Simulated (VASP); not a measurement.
# Si7O16 (a cell with a defect) in VASP: notebook

The runs below take Si7O16 (a cell with a defect) through relaxation of the atoms, with PBE+D3(BJ).

All numbers are computed with VASP 6.6.1; they aren't measurements. Logs are shortened: lines on timing, memory, paths and dates and some standing lists are left out, and cuts for length are marked.

## 1. The cell of the first run

The cell holds a defect, 23 atoms: a = 5.910 Å, b = 5.910 Å, c = 5.330 Å, α = 90.00°, β = 90.00°, γ = 90.00°.

## 2. Relaxation of the atoms, PBE+D3(BJ)

INCAR

```
PREC     = Accurate       # precision mode
ENCUT    = 520            # plane-wave cutoff, eV
EDIFF    = 1E-7           # SCF threshold, eV
ISMEAR   = 0              # smearing method
SIGMA    = 0.02           # smearing width, eV
LREAL    = Auto         
LASPH    = True           # aspherical terms in the spheres
NELM     = 100            # most SCF steps
ALGO     = Normal         # electronic algorithm
ISIF     = 2              # what is computed and relaxed
LWAVE    = False          # write WAVECAR
LCHARG   = False          # write CHGCAR
GGA      = PE             # functional
IVDW     = 12             # dispersion correction
IBRION   = 2              # ionic algorithm
NSW      = 80             # ionic steps
EDIFFG   = -0.03          # ionic threshold
```

KPOINTS

```
regular mesh
0
Gamma
  2 2 3
```

POSCAR

```
Si7O16
1.0
   -4.1790000000     -4.1790000000      0.0000000000
    4.1790000000     -4.1790000000      0.0000000000
    0.0000000000      0.0000000000      5.3298000000
Si O
7 16
Direct
    0.5003286000      0.4959781000      0.0103086000
    0.5117266000      0.4916539000      0.4975436000
    0.0039588000      0.4938960000      0.7471556000
   -0.0039479000      0.0015819000      0.0056621000
    0.5118767000      0.0017726000      0.2558141000
   -0.0012817000      0.0002464000      0.4974800000
    0.4997088000      0.0011576000      0.7411607000
    0.2002495000      0.5039682000     -0.0112285000
    0.0032083000      0.1906622000      0.2570555000
    0.8032275000      0.5071387000     -0.0061050000
   -0.0053697000      0.8003521000      0.2515807000
    0.1992897000      0.5094051000      0.5051501000
   -0.0063898000      0.2039762000      0.7497595000
    0.8030009000      0.4988916000      0.5051630000
   -0.0003626000      0.8043331000      0.7460183000
    0.6934334000     -0.0010868000      0.0115384000
    0.5072005000      0.6919193000      0.2445524000
    0.3014170000      0.0025298000      0.0008103000
    0.4994612000      0.3021372000      0.2477363000
    0.6895774000     -0.0067593000      0.4977962000
    0.5050564000      0.6926131000      0.7434943000
    0.3088084000     -0.0082616000      0.4966028000
    0.4944569000      0.3091993000      0.7440655000
```

Potentials or basis: VASP PAW PBE potentials, release 64 (Si, O).

Run with:

```console
$ cat potpaw_PBE.64/Si/POTCAR potpaw_PBE.64/O/POTCAR > POTCAR
$ mpirun -np 1 vasp_std > vasp.out
```

OUTCAR:

```text
PREC = Accurate
   ENCUT = 520
   EDIFF = 1E-7
   ISMEAR = 0
   LREAL = Auto
   LASPH = True
   NELM = 100
   ISIF = 2
   GGA = PE
   IVDW = 12
   IBRION = 2
   NSW = 80
   EDIFFG = -0.03
 IVDW          = 12

 ion  position               nearest neighbor table
   1  0.500  0.496  0.010-  17 1.70  19 1.71   8 1.78  10 1.79  23 1.80  21 1.84   2 2.60   2 2.73

   2  0.512  0.492  0.498-  23 1.70  14 1.72  19 1.74  21 1.77  17 1.79  12 1.85   1 2.60   1 2.73

   3  0.004  0.494  0.747-  13 1.71  12 1.73   8 1.73  14 1.75  10 1.77  15 1.83
   4  0.996  0.002  0.006-   9 1.75  11 1.77  16 1.79  18 1.80  15 1.81  13 1.81   6 2.62   6 2.71

   5  0.512  0.002  0.256-  20 1.66  16 1.69  22 1.76  19 1.78  17 1.83  18 1.84   7 2.59   7 2.74

   6  0.999  0.000  0.497-   9 1.71  15 1.76  11 1.76  13 1.81  20 1.83  22 1.83   4 2.62   4 2.71
[... 5 lines left out ...]
  10  0.803  0.507  0.994-   3 1.77   1 1.79
  11  0.995  0.800  0.252-   6 1.76   4 1.77
  12  0.199  0.509  0.505-   3 1.73   2 1.85
  13  0.994  0.204  0.750-   3 1.71   6 1.81   4 1.81
  14  0.803  0.499  0.505-   2 1.72   3 1.75
  15  1.000  0.804  0.746-   6 1.76   4 1.81   3 1.83
  16  0.693  0.999  0.012-   5 1.69   4 1.79   7 1.84
  17  0.507  0.692  0.245-   1 1.70   2 1.79   5 1.83
  18  0.301  0.003  0.001-   4 1.80   7 1.81   5 1.84
  19  0.499  0.302  0.248-   1 1.71   2 1.74   5 1.78
  20  0.690  0.993  0.498-   5 1.66   7 1.72   6 1.83
  21  0.505  0.693  0.743-   2 1.77   7 1.82   1 1.84
  22  0.309  0.992  0.497-   7 1.72   5 1.76   6 1.83
  23  0.494  0.309  0.744-   2 1.70   1 1.80   7 1.82

  LATTYP: Found a simple tetragonal cell.
 ALAT       =     5.9099984772
 C/A-ratio  =     0.9018276435

  Lattice vectors:

 A1 = (  -4.1790000000,  -4.1790000000,   0.0000000000)
 A2 = (   4.1790000000,  -4.1790000000,   0.0000000000)
 A3 = (   0.0000000000,   0.0000000000,   5.3298000000)

Analysis of symmetry for initial positions (statically):
=====================================================================
 Subroutine PRICEL returns:
 Original cell was already a primitive cell.

 Routine SETGRP: Setting up the symmetry group for a
 simple tetragonal supercell.

 Subroutine GETGRP returns: Found  1 space group operations
 (whereof  1 operations were pure point group operations)
 out of a pool of 16 trial point group operations.

The static configuration has the point symmetry C_1 .

Analysis of symmetry for dynamics (positions and initial velocities):
=====================================================================
 Subroutine PRICEL returns:
 Original cell was already a primitive cell.

 Routine SETGRP: Setting up the symmetry group for a
 simple tetragonal supercell.

 Subroutine GETGRP returns: Found  1 space group operations
 (whereof  1 operations were pure point group operations)
 out of a pool of 16 trial point group operations.
[... 120 lines left out ...]
   ISPIN  =      1    spin polarized calculation?
   LNONCOLLINEAR =      F non collinear calculations
   LSORBIT =      F    spin-orbit coupling
   LASPH  =      T    aspherical Exc in radial PAW
   ENCUT  =  520.0 eV  38.22 Ry    6.18 a.u.  10.99 10.99  9.91*2*pi/ulx,y,z
   NELM   =    100;   NELMIN=  2; NELMDL= -5     # of ELM steps
   EDIFF  = 0.1E-06   stopping-criterion for ELM
   LREAL  =      T    real-space projection
   EDIFFG = -.3E-01   stopping-criterion for IOM
   NSW    =     80    number of steps for IOM
   IBRION =      2    ionic relax: 0-MD 1-quasi-New 2-CG
   NFREE  =      1    steps in history (QN), initial steepest desc. (CG)
   ISIF   =      2    stress and relaxation
   ISYM   =      2    0-nonsym 1-usesym 2-fastsym
   POTIM  = 0.5000    time-step for ionic-motion
   TEBEG  =    0.0;   TEEND  =   0.0 temperature during run
   PSTRESS=    0.0 pullay stress
   NELECT =     124.0000    total number of electrons
   NUPDOWN=      -1.0000    fix difference up-down
   EMIN   =  10.00;   EMAX   =-10.00  energy-range for DOS
   EFERMI =   0.00;   METHOD = LEGACY
   ISMEAR =     0;   SIGMA  =   0.02  broadening in eV -4-tet -1-fermi 0-gaus
   EFERMI_NEDOS =   21; number of points for ismear=-14 and -15
   IALGO  =     38    algorithm
   IMIX   =      4    mixing-type and parameters
     AMIX     =   0.40;   BMIX     =  1.00
     AMIX_MAG =   1.60;   BMIX_MAG =  1.00
  volume/ion in A,a.u.               =       8.09        54.62
  Fermi-wavevector in a.u.,A,eV,Ry     =   1.429728  2.701795 27.811981  2.044123
  Thomas-Fermi vector in A             =   2.549650
   LORBIT       =      0    0 simple, 1 ext, 2 COOP (PROOUT), +10 PAW based schemes
   GGA     = PE    functional components
   LHFCALC =     F    Hartree Fock is set to
   AEXX    =    0.0000 exact exchange contribution
   IVDW    =    12    specifies the selected vdW correction
   LEPSILON=     F    determine dielectric tensor
   LRPA    =     F    only Hartree local field effects (RPA)
 conjugate gradient relaxation of ions
 non-spin polarized calculation
 Gauss-broadening in eV      SIGMA  =   0.02
  energy-cutoff  :      520.00
  volume of cell :      186.16
 maximum number of plane-waves:      5031
 NGX is ok and might be reduce to    48

--------------------------------------- Ionic step        1  -------------------------------------------

 number of electron     124.0000010 magnetization

 Free energy of the ion-electron system (eV)
  ---------------------------------------------------
  ext. energy  EPLUGINS =         0.00000000
  ---------------------------------------------------
  free energy    TOTEN  =      -164.66894820 eV

  energy without entropy =     -164.66240387  energy(sigma->0) =     -164.66567604

------------------------ aborting loop because EDIFF is reached ----------------------------------------

 Edisp (eV)   -4.91755

 E8    (eV) :    -1.6607
[... 168 lines left out ...]
  FREE ENERGIE OF THE ION-ELECTRON SYSTEM (eV)
  ---------------------------------------------------
  free  energy   TOTEN  =      -170.3597394026 eV

  energy  without entropy=     -170.3548346833  energy(sigma->0) =     -170.35728704

[... ionic steps 4 to 13 ...]

--------------------------------------- Ionic step       14  -------------------------------------------

 number of electron     123.9999937 magnetization

------------------------ aborting loop because EDIFF is reached ----------------------------------------
[... 117 lines left out ...]
--------------------------------------- Ionic step       16  -------------------------------------------

 number of electron     123.9999934 magnetization

 Free energy of the ion-electron system (eV)
  ---------------------------------------------------
  ext. energy  EPLUGINS =         0.00000000
  ---------------------------------------------------
  free energy    TOTEN  =      -165.64549043 eV

  energy without entropy =     -165.63947621  energy(sigma->0) =     -165.64248332

 E-fermi :   6.3335     XC(G=0): -11.9589

 val. band max:        6.3308547790   @ k =   0.5000   0.5000   0.0000
 cond. band min:       6.3739400964   @ k =   0.0000   0.0000   0.0000
 fundamental gap:      0.0430853174
 Fermi energy:         6.3335065294

 k-point     1 :       0.0000    0.0000    0.0000
  band No.  band energies     occupation
      1     -15.6115      2.00000
      2     -14.0086      2.00000
      3     -13.3986      2.00000
      4     -13.1139      2.00000
      5     -12.9665      2.00000
      6     -12.6138      2.00000
[... 659 lines left out ...]
  FREE ENERGIE OF THE ION-ELECTRON SYSTEM (eV)
  ---------------------------------------------------
  free  energy   TOTEN  =      -170.5622668727 eV

  energy  without entropy=     -170.5562526553  energy(sigma->0) =     -170.55925976

 reached required accuracy - stopping structural energy minimisation
```

Wall time 40 min (1 thread of AMD EPYC 7R43 (Zen 3), shared host); peak memory 0.31 GiB.

What came out:

```
Free energy                  : -170.5623 eV
Energy gained by relaxing    : 42.4 meV/atom
Ionic steps                  : 16
Pressure after relaxing      : 7.5 GPa
Largest force after relaxing : 0.022 eV/Å
Band gap on the k mesh       : zero (bands 62 and 63 overlap by 0.13 eV)
Dispersion energy per atom   : -0.214 eV
```

Forces in eV/Å, atoms in the order of the input:
```
Si   0.001 -0.012 -0.014
Si   0.015  0.003  0.001
Si  -0.002 -0.001 -0.002
Si  -0.008  0.000  0.000
Si   0.002  0.003  0.000
Si  -0.005  0.010  0.003
Si  -0.002 -0.001 -0.005
O    0.012  0.015 -0.011
O   -0.020  0.008  0.005
O    0.016 -0.014 -0.004
O   -0.005 -0.006 -0.008
O    0.011  0.005  0.005
O    0.008 -0.009 -0.003
O    0.003 -0.004  0.015
O   -0.008  0.000 -0.006
O   -0.007 -0.006 -0.001
O   -0.005  0.013  0.006
O    0.005 -0.005 -0.001
O    0.001 -0.007  0.008
O   -0.016  0.000  0.006
O   -0.008  0.014  0.005
O    0.004  0.001 -0.004
O    0.006 -0.008  0.004
```

The path:
```tsv
step	energy change (eV)	largest force (eV/Å)	pressure (GPa)
1	0.0000	3.3745	6.30
2	-0.0410	4.4338	8.60
3	-0.7732	0.9637	5.81
4	-0.9288	0.4954	7.24
5	-0.9304	0.4809	7.08
6	-0.9621	0.3026	7.59
7	-0.9628	0.2447	7.52
8	-0.9705	0.1415	7.62
9	-0.9705	0.1543	7.63
10	-0.9735	0.0796	7.62
11	-0.9735	0.0808	7.62
12	-0.9748	0.0497	7.52
13	-0.9748	0.0494	7.52
14	-0.9754	0.0353	7.49
15	-0.9754	0.0369	7.49
16	-0.9758	0.0218	7.49
```

Final structure:
```cif
data_structure
_symmetry_space_group_name_H-M 'P 1'
_symmetry_Int_Tables_number 1
_cell_length_a 5.9100
_cell_length_b 5.9100
_cell_length_c 5.3298
_cell_angle_alpha 90.000
_cell_angle_beta 90.000
_cell_angle_gamma 90.000
_cell_volume 186.16
loop_
_atom_site_label
_atom_site_type_symbol
_atom_site_fract_x
_atom_site_fract_y
_atom_site_fract_z
_atom_site_occupancy
Si1 Si 0.50076 0.49934 0.00147 1
Si2 Si 0.50143 0.49933 0.49764 1
Si3 Si 0.00101 0.49948 0.74954 1
Si4 Si 0.00055 0.99950 0.99930 1
Si5 Si 0.50067 0.99940 0.24951 1
Si6 Si 0.00062 0.99967 0.49975 1
Si7 Si 0.50061 0.99942 0.74953 1
O1 O 0.20735 0.49970 0.98336 1
O2 O 0.00051 0.18519 0.24942 1
O3 O 0.79441 0.49878 0.98290 1
O4 O 0.00036 0.81429 0.24968 1
O5 O 0.20778 0.49954 0.51632 1
O6 O 0.00087 0.19324 0.74955 1
O7 O 0.79491 0.49915 0.51549 1
O8 O 0.00043 0.80569 0.74958 1
O9 O 0.69431 0.99959 0.99813 1
O10 O 0.50124 0.69543 0.24951 1
O11 O 0.30690 0.99920 0.99822 1
O12 O 0.50066 0.30339 0.24946 1
O13 O 0.69430 0.99981 0.50085 1
O14 O 0.50129 0.69855 0.74948 1
O15 O 0.30691 0.99933 0.50091 1
O16 O 0.50076 0.30028 0.74949 1
```

Caveat: the k points lie up to 0.53 Å⁻¹ apart.

## 3. Relaxation of the atoms, PBE+D3(BJ)

INCAR

```
  PREC = Accurate
  ENCUT = 520
  EDIFF = 1E-6
  ISMEAR = 0
  SIGMA = 0.02
  LREAL = Auto
  LASPH = True
  NELM = 60
  ALGO = Normal
  ISIF = 2
  LWAVE = False
  LCHARG = False
  GGA = PE
  IVDW = 12
  IBRION = 2
  NSW = 80
  EDIFFG = -0.03
```

KPOINTS

```
Automatic mesh
0
Gamma
  2 2 3
```

POSCAR

```
Si7O16
1.0
   -4.1790000000     -4.1790000000      0.0000000000
    4.1790000000     -4.1790000000      0.0000000000
    0.0000000000      0.0000000000      5.3298000000
Si O
7 16
Direct
    0.5000000000      0.5000000000      0.0000000000
    0.5000000000      0.5000000000      0.5000000000
    0.0000000000      0.5000000000      1.2500000000
    0.0000000000      0.0000000000      0.0000000000
    0.5000000000      0.0000000000      0.2500000000
    0.0000000000      0.0000000000      0.5000000000
    0.5000000000      0.0000000000      0.7500000000
    0.1938000000      0.5000000000      0.0000000000
    0.0000000000      0.1938000000      0.2500000000
    0.8062000000      0.5000000000      0.0000000000
    0.0000000000      0.8062000000      0.2500000000
    0.1938000000      0.5000000000      0.5000000000
    0.0000000000      0.1938000000      0.7500000000
    0.8062000000      0.5000000000      0.5000000000
    0.0000000000      0.8062000000      0.7500000000
    0.6938000000      0.0000000000      0.0000000000
    0.5000000000      0.6938000000      0.2500000000
    0.3062000000      0.0000000000      0.0000000000
    0.5000000000      0.3062000000      0.2500000000
    0.6938000000      0.0000000000      0.5000000000
    0.5000000000      0.6938000000      0.7500000000
    0.3062000000      0.0000000000      0.5000000000
    0.5000000000      0.3062000000      0.7500000000
```

Potentials or basis: VASP PAW PBE potentials, release 64 (Si, O).

Run with:

```console
$ cat potpaw_PBE.64/Si/POTCAR potpaw_PBE.64/O/POTCAR > POTCAR
$ mpirun -np 1 vasp_std > vasp.out
```

Run time: 25 min. Hardware: 1 thread of AMD EPYC 7R43 (Zen 3), shared host; peak memory 0.34 GiB.

Results (log left out):

| Property | Result |
| --- | --- |
| Free energy | -170.5624 eV |
| Energy gained by relaxing | 21.5 meV/atom |
| Ionic steps | 11 |
| Pressure after relaxing | 7.6 GPa |
| Largest force after relaxing | 0.028 eV/Å |
| Band gap on the k mesh | zero (bands 62 and 63 overlap by 0.13 eV) |
| Dispersion energy per atom | -0.214 eV |

Forces in eV/Å, atoms in the order of the input:
```
Si   0.000  0.000 -0.002
Si   0.000  0.000  0.002
Si   0.000  0.000  0.000
Si   0.000  0.000  0.010
Si   0.000  0.000  0.000
Si   0.000  0.000 -0.010
Si   0.000  0.000  0.000
O   -0.010 -0.010 -0.005
O    0.010 -0.010  0.000
O    0.010  0.010 -0.005
O   -0.010  0.010  0.000
O   -0.010 -0.010  0.005
O    0.020 -0.020  0.000
O    0.010  0.010  0.005
O   -0.020  0.020  0.000
O   -0.001 -0.001  0.003
O    0.006 -0.006  0.000
O    0.001  0.001  0.003
O   -0.006  0.006  0.000
O   -0.001 -0.001 -0.003
O   -0.010  0.010  0.000
O    0.001  0.001 -0.003
O    0.010 -0.010  0.000
```

Stress tensor (GPa, compression positive):
```
 6.46 -0.73  0.00
-0.73  6.46  0.00
 0.00  0.00  9.76
```

Step by step:
| step | energy change (eV) | largest force (eV/Å) | pressure (GPa) |
| --- | --- | --- | --- |
| 1 | 0.0000 | 1.7433 | 4.46 |
| 2 | -0.3511 | 1.5299 | 7.14 |
| 3 | -0.3760 | 1.1002 | 6.39 |
| 4 | -0.4516 | 0.9189 | 7.74 |
| 5 | -0.4762 | 0.3364 | 7.21 |
| 6 | -0.4909 | 0.2528 | 7.57 |
| 7 | -0.4921 | 0.1657 | 7.48 |
| 8 | -0.4948 | 0.0647 | 7.56 |
| 9 | -0.4948 | 0.0717 | 7.56 |
| 10 | -0.4953 | 0.0352 | 7.56 |
| 11 | -0.4953 | 0.0283 | 7.56 |

Final structure:
```
CELL_PARAMETERS angstrom
-4.17900 -4.17900 0.00000
4.17900 -4.17900 0.00000
0.00000 0.00000 5.32980
ATOMIC_POSITIONS crystal
Si 0.50000 0.50000 0.99809
Si 0.50000 0.50000 0.50191
Si 0.00000 0.50000 0.25000
Si 0.00000 0.00000 0.00032
Si 0.50000 0.00000 0.25000
Si 0.00000 0.00000 0.49968
Si 0.50000 0.00000 0.75000
O 0.20628 0.50000 0.01649
O 0.00000 0.19372 0.25000
O 0.79372 0.50000 0.01649
O 0.00000 0.80628 0.25000
O 0.20628 0.50000 0.48351
O 0.00000 0.18514 0.75000
O 0.79372 0.50000 0.48351
O 0.00000 0.81486 0.75000
O 0.69369 0.00000 0.00138
O 0.50000 0.69900 0.25000
O 0.30631 0.00000 0.00138
O 0.50000 0.30100 0.25000
O 0.69369 0.00000 0.49862
O 0.50000 0.69602 0.75000
O 0.30631 0.00000 0.49862
O 0.50000 0.30398 0.75000
```

Levels at points of the mesh, in eV from the Fermi level:
```
           k point  band 59  band 60  band 61  band 62  band 63  band 64  band 65  band 66
(0.00, 0.00, 0.00)    -0.57    -0.03    -0.01     0.04     0.20     0.69     6.53     7.56
(0.50, 0.00, 0.00)    -0.52    -0.51    -0.38    -0.17     0.31     0.33     7.32     8.36
(0.00, 0.50, 0.00)    -0.37    -0.24    -0.03    -0.02    -0.02     0.09     7.54     7.83
(0.50, 0.50, 0.00)    -0.34    -0.32    -0.18     0.00     0.11     0.35     8.25     8.55
```

Caveat: the k points lie up to 0.53 Å⁻¹ apart.

The gap in the log of VASP goes by the Fermi energy; the results here count the filled bands.